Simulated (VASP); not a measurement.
# KAl2Ge2 (P1) in VASP: single point with r2SCAN

Aim: the single point of KAl2Ge2 with r2SCAN.

All numbers are computed with VASP 6.6.1; they aren't measurements. Logs are shortened: lines on timing, memory, paths and dates and some standing lists are left out, and cuts for length are marked.

### 1 The cell of the first run

The typed cell holds 5 atoms: a = 3.999 Å, b = 4.136 Å, c = 7.236 Å, α = 75.33°, β = 73.58°, γ = 87.79°.

### 2 Single point, r2SCAN

File POSCAR:

```
KAl2Ge2
1.0
    0.0784770000      3.9983070000      0.0095440000
    4.1344480000      0.0784770000      0.0966230000
    1.9511610000      2.0230520000     -6.6675150000
Ge K Al
2 1 2
Direct
    0.3684620000      0.3743860000      0.2824810000
    0.6786030000      0.6093050000      0.7130220000
    0.0059290000      0.0015390000      0.9716800000
    0.7671240000      0.2464720000      0.4974030000
    0.2390620000      0.7204310000      0.4998930000
```

File INCAR.step1:

```
PREC = Accurate ; ENCUT = 550
ISMEAR = -1 ; SIGMA = 0.1
LREAL = F ; LASPH = T
NELM = 120 ; NBANDS = 30
GGA = PE ; ALGO = Normal
EDIFF = 1E-5 ; LWAVE = T
LCHARG = F ; GGA_COMPAT = F
```

File INCAR.step2:

```
PREC = Accurate ; ENCUT = 550
EDIFF = 1E-6 ; ISMEAR = -1
SIGMA = 0.1 ; LREAL = F
LASPH = T ; NELM = 120
ALGO = Normal ; ISIF = 2
LWAVE = F ; LCHARG = T
METAGGA = R2SCAN ; LMIXTAU = T
LELF = T ; LVHAR = T
NBANDS = 30 ; ISTART = 1
GGA_COMPAT = F
```

File KPOINTS:

```
regular mesh
0
Gamma
  5 5 3
```

Potentials or basis: VASP PAW PBE potentials, release 64 (Ge_d, K_sv, Al).

Command:

```console
cat potpaw_PBE.64/Ge_d/POTCAR potpaw_PBE.64/K_sv/POTCAR potpaw_PBE.64/Al/POTCAR > POTCAR
cp INCAR.step1 INCAR
mpirun -np 1 vasp_std > vasp.out
cp INCAR.step2 INCAR
mpirun -np 1 vasp_std > vasp.out
```

OUTCAR:

```text
PREC = Accurate
   ENCUT = 550
   EDIFF = 1E-6
   ISMEAR = -1
   LREAL = F
   LASPH = T
   NELM = 120
   ISIF = 2
   METAGGA = R2SCAN
   ISTART = 1

 ion  position               nearest neighbor table
   1  0.368  0.374  0.282-   5 2.33   4 2.46   4 2.48   5 2.75
   2  0.679  0.609  0.713-   5 2.32   4 2.38   5 2.61   4 2.68   3 3.21   3 3.31
   3  0.006  0.002  0.972-   2 3.21   2 3.31
   4  0.767  0.246  0.497-   2 2.38   1 2.46   1 2.48   2 2.68   5 2.78   5 2.82   5 2.82   5 3.08

   5  0.239  0.720  0.500-   2 2.32   1 2.33   2 2.61   1 2.75   4 2.78   4 2.82   4 2.82   4 3.08

  LATTYP: Found a triclinic cell.
 ALAT       =     3.9990884704
 B/A-ratio  =     1.4106306158
 C/A-ratio  =     1.8093402610
 COS(alpha) =     0.0146200875
 COS(beta)  =     0.2826305771
 COS(gamma) =     0.6805711591

  Lattice vectors:

 A1 = (  -0.0784770000,  -3.9983070000,  -0.0095440000)
 A2 = (   4.0559710000,  -3.9198300000,   0.0870790000)
 A3 = (  -1.9511610000,  -2.0230520000,   6.6675150000)

Analysis of symmetry for initial positions (statically):
=====================================================================
 Subroutine PRICEL returns:
 Original cell was already a primitive cell.

 Routine SETGRP: Setting up the symmetry group for a
 triclinic supercell.

 Subroutine GETGRP returns: Found  1 space group operations
 (whereof  1 operations were pure point group operations)
 out of a pool of  2 trial point group operations.

The static configuration has the point symmetry C_1 .

Analysis of symmetry for dynamics (positions and initial velocities):
=====================================================================
 Subroutine PRICEL returns:
 Original cell was already a primitive cell.

 Routine SETGRP: Setting up the symmetry group for a
 triclinic supercell.

 Subroutine GETGRP returns: Found  1 space group operations
 (whereof  1 operations were pure point group operations)
 out of a pool of  2 trial point group operations.

The dynamic configuration has the point symmetry C_1 .

 Subroutine INISYM returns: Found  1 space group operations
 (whereof  1 operations are pure point group operations),
 and found     1 'primitive' translations

----------------------------------------------------------------------------------------

                                     Primitive cell

  volume of cell :     110.9951

  direct lattice vectors                    reciprocal lattice vectors
     0.078477000  3.998307000  0.009544000    -0.006475243  0.250056367  0.073977005
     4.134448000  0.078477000  0.096623000     0.240353762 -0.004881915  0.068855116
     1.951161000  2.023052000 -6.667515000     0.003473843  0.000287188 -0.148877202

  length of vectors
     3.999088470  4.136321422  7.235711777     0.260849981  0.250069572  0.148918002

  position of ions in fractional coordinates (direct lattice)
     0.368462000  0.374386000  0.282481000
     0.678603000  0.609305000  0.713022000
     0.005929000  0.001539000  0.971680000
     0.767124000  0.246472000  0.497403000
     0.239062000  0.720431000  0.499893000

  ion indices of the primitive-cell ions
   primitive index   ion index
                 1           1
                 2           2
                 3           3
                 4           4
                 5           5

----------------------------------------------------------------------------------------

 KPOINTS: regular mesh

Automatic generation of k-mesh.
 Grid dimensions read from file:
 generate k-points for:    5    5    3

 Generating k-lattice:

  Cartesian coordinates                     Fractional coordinates (reciprocal lattice)
    -0.001295049  0.050011273  0.014795401     0.200000000 -0.000000000  0.000000000
     0.048070752 -0.000976383  0.013771023    -0.000000000  0.200000000 -0.000000000
     0.001157948  0.000095729 -0.049625734     0.000000000  0.000000000  0.333333333

  Length of vectors
     0.052169996  0.050013914  0.049639334

  Shift w.r.t. Gamma in fractional coordinates (k-lattice)
     0.000000000  0.000000000  0.000000000

 Subroutine IBZKPT returns following result:
 ===========================================

 Found     38 irreducible k-points:

 Following reciprocal coordinates:
            Coordinates               Weight
  0.000000  0.000000  0.000000      1.000000
  0.200000  0.000000  0.000000      2.000000
  0.400000  0.000000  0.000000      2.000000
 -0.000000  0.200000 -0.000000      2.000000
  0.200000  0.200000  0.000000      2.000000
  0.400000  0.200000  0.000000      2.000000
[... 16 lines left out ...]
 -0.200000  0.200000  0.333333      2.000000
  0.000000  0.400000  0.333333      2.000000
 [... further k-points ...]
   k-points           NKPTS =     38   k-points in BZ     NKDIM =     38   number of bands    NBANDS=     30
   number of dos      NEDOS =    301   number of ions     NIONS =      5
   total plane-waves  NPLWV =  57344
   dimension x,y,z NGX =    32 NGY =   32 NGZ =   56
   dimension x,y,z NGXF=    64 NGYF=   64 NGZF=  112
   ions per type =               2   1   2
   NGX,Y,Z   is equivalent  to a cutoff of  13.30, 12.86, 12.87 a.u.
   NGXF,Y,Z  is equivalent  to a cutoff of  26.61, 25.72, 25.73 a.u.
 SYSTEM =  unknown system
   PREC   = accura    normal or accurate (medium, high low for compatibility)
   ISTART =      1    job   : 0-new  1-cont  2-samecut
   ICHARG =      0    charge: 1-file 2-atom 10-const
   ISPIN  =      1    spin polarized calculation?
   LNONCOLLINEAR =      F non collinear calculations
   LSORBIT =      F    spin-orbit coupling
   LASPH  =      T    aspherical Exc in radial PAW
   ENCUT  =  550.0 eV  40.42 Ry    6.36 a.u.   7.65  7.91 13.84*2*pi/ulx,y,z
   NELM   =    120;   NELMIN=  2; NELMDL=  0     # of ELM steps
   EDIFF  = 0.1E-05   stopping-criterion for ELM
   LREAL  =      F    real-space projection
[... 7 lines left out ...]
   TEBEG  =    0.0;   TEEND  =   0.0 temperature during run
   PSTRESS=    0.0 pullay stress
   NELECT =      43.0000    total number of electrons
   NUPDOWN=      -1.0000    fix difference up-down
   EMIN   =  10.00;   EMAX   =-10.00  energy-range for DOS
   EFERMI =   0.00;   METHOD = LEGACY
   ISMEAR =    -1;   SIGMA  =   0.10  broadening in eV -4-tet -1-fermi 0-gaus
   EFERMI_NEDOS =   21; number of points for ismear=-14 and -15
   IALGO  =     38    algorithm
   IMIX   =      4    mixing-type and parameters
     AMIX     =   0.40;   BMIX     =  1.00
     AMIX_MAG =   1.60;   BMIX_MAG =  1.00
  volume/ion in A,a.u.               =      22.20       149.81
  Fermi-wavevector in a.u.,A,eV,Ry     =   1.193429  2.255253 19.378394  1.424272
  Thomas-Fermi vector in A             =   2.329443
   LORBIT       =      0    0 simple, 1 ext, 2 COOP (PROOUT), +10 PAW based schemes
   METAGGA = R2SCAN    functional components
   LHFCALC =     F    Hartree Fock is set to
   AEXX    =    0.0000 exact exchange contribution
   IVDW    =     0    specifies the selected vdW correction
   LEPSILON=     F    determine dielectric tensor
   LRPA    =     F    only Hartree local field effects (RPA)
 non-spin polarized calculation
  energy-cutoff  :      550.00
  volume of cell :      111.00
 maximum number of plane-waves:      3268
   NGX = 15   NGY = 15   NGZ = 27

 number of electron      42.9999992 magnetization

 Free energy of the ion-electron system (eV)
  ---------------------------------------------------
  ext. energy  EPLUGINS =         0.00000000
  ---------------------------------------------------
  free energy    TOTEN  =       -47.42403807 eV

  energy without entropy =      -47.36508864  energy(sigma->0) =      -47.39456336

 E-fermi :   4.1880     XC(G=0): -10.0182

 val. band max:        4.1878688704   @ k =   0.4000  -0.2000   0.3333
 cond. band min:       4.2315781481   @ k =   0.2000  -0.2000   0.3333
 fundamental gap:      0.0437092777
 Fermi energy:         4.1879866209

 k-point     1 :       0.0000    0.0000    0.0000
  band No.  band energies     occupation
      1     -27.5455      2.00000
      2     -20.2561      2.00000
      3     -20.2387      2.00000
      4     -20.2211      2.00000
      5     -20.2133      2.00000
      6     -20.2103      2.00000
[... 22 lines left out ...]
     29      10.6270      0.00000
     30      11.0765      0.00000

 k-point     2 :       0.2000    0.0000    0.0000
  band No.  band energies     occupation
      1     -27.5416      2.00000
      2     -20.2560      2.00000
      3     -20.2383      2.00000
      4     -20.2196      2.00000
      5     -20.2127      2.00000
      6     -20.2102      2.00000
[... 22 lines left out ...]
     29      10.2440      0.00000
     30      10.5247      0.00000

 k-point     3 :       0.4000    0.0000    0.0000
  band No.  band energies     occupation
      1     -27.5351      2.00000
      2     -20.2562      2.00000
      3     -20.2376      2.00000
      4     -20.2169      2.00000
      5     -20.2122      2.00000
      6     -20.2101      2.00000
[... 22 lines left out ...]
     29      10.2350      0.00000
     30      11.2040      0.00000

 k-point     4 :      -0.0000    0.2000   -0.0000
  band No.  band energies     occupation
      1     -27.5428      2.00000
      2     -20.2557      2.00000
      3     -20.2389      2.00000
      4     -20.2211      2.00000
      5     -20.2131      2.00000
      6     -20.2093      2.00000
[... 616 lines left out ...]
     29      11.1284      0.00000
     30      11.7869      0.00000

 k-point    23 :      -0.2000    0.2000    0.3333
  band No.  band energies     occupation
      1     -27.5389      2.00000
      2     -20.2558      2.00000
      3     -20.2385      2.00000
      4     -20.2200      2.00000
      5     -20.2120      2.00000
      6     -20.2095      2.00000
[... 22 lines left out ...]
     29      10.6705      0.00000
     30      11.4051      0.00000

 k-point    24 :       0.0000    0.4000    0.3333
  band No.  band energies     occupation
      1     -27.5385      2.00000
      2     -20.2551      2.00000
      3     -20.2392      2.00000
      4     -20.2213      2.00000
      5     -20.2129      2.00000
      6     -20.2083      2.00000
[... 22 lines left out ...]
     29      10.2785      0.00000
     30      10.8738      0.00000

 [... further k-points ...]

------------------------ aborting loop because EDIFF is reached ----------------------------------------

  FORCE on cell =-STRESS in cart. coord.  units (eV):
  Direction    XX          YY          ZZ          XY          YZ          ZX
  --------------------------------------------------------------------------------------
  -------------------------------------------------------------------------------------
  Total        4.3089623      4.5975576      5.2897702     -0.4990017      1.7422455     -3.4904479
  in kB       62.1984604     66.3642392     76.3561003     -7.2029260     25.1487433    -50.3834726
  external PRESSURE =      68.3062666 kB  Pullay stress =       0.0000000 kB

 VOLUME and BASIS-vectors are now :
 -----------------------------------------------------------------------------
  energy-cutoff  :      550.00
  volume of cell :      111.00
      direct lattice vectors                 reciprocal lattice vectors
     0.078477000  3.998307000  0.009544000    -0.006475243  0.250056367  0.073977005
     4.134448000  0.078477000  0.096623000     0.240353762 -0.004881915  0.068855116
     1.951161000  2.023052000 -6.667515000     0.003473843  0.000287188 -0.148877202

 POSITION                                       TOTAL-FORCE (eV/Angst)
 -----------------------------------------------------------------------------------
      2.12796      2.07408     -1.84376        -1.431222      0.090954      1.472718
      3.96362      4.20356     -4.68874         1.021816     -1.496164     -1.493211
      1.90273      1.98959     -6.47849        -0.017315      0.239053     -0.393457
      2.04974      4.09281     -3.28531        -1.351685     -0.371660      0.070339
      3.97272      2.02369     -3.26115         1.778405      1.537817      0.343611
 -----------------------------------------------------------------------------------
    total drift:                                0.003278      0.000832      0.002928

  FREE ENERGIE OF THE ION-ELECTRON SYSTEM (eV)
  ---------------------------------------------------
  free  energy   TOTEN  =       -47.4240380740 eV

  energy  without entropy=      -47.3650886441  energy(sigma->0) =      -47.39456336
```

Wall time 7.6 min (1 thread of Intel Xeon (Emerald Rapids), shared host); peak memory 0.33 GiB.

Results:

| Quantity | Value |
| --- | --- |
| Free energy | -47.4240 eV |
| Pressure | 6.8 GPa |
| Largest force | 2.376 eV/Å |
| Band gap on the k mesh | zero (an odd number of electrons rules out a gap without spin polarisation) |

Forces in eV/Å, atoms in the order of the input:
```
Ge  -1.431  0.091  1.473
Ge   1.022 -1.496 -1.493
K   -0.017  0.239 -0.393
Al  -1.352 -0.372  0.070
Al   1.778  1.538  0.344
```

Stress tensor (GPa, compression positive):
```
 6.22 -0.72 -5.04
-0.72  6.64  2.51
-5.04  2.51  7.64
```

Caveat: the cell stands under pressure; the PAW data sets were made with another functional, which shifts forces and pressure a little.

The gap in the log of VASP goes by the Fermi energy; the results here count the filled bands.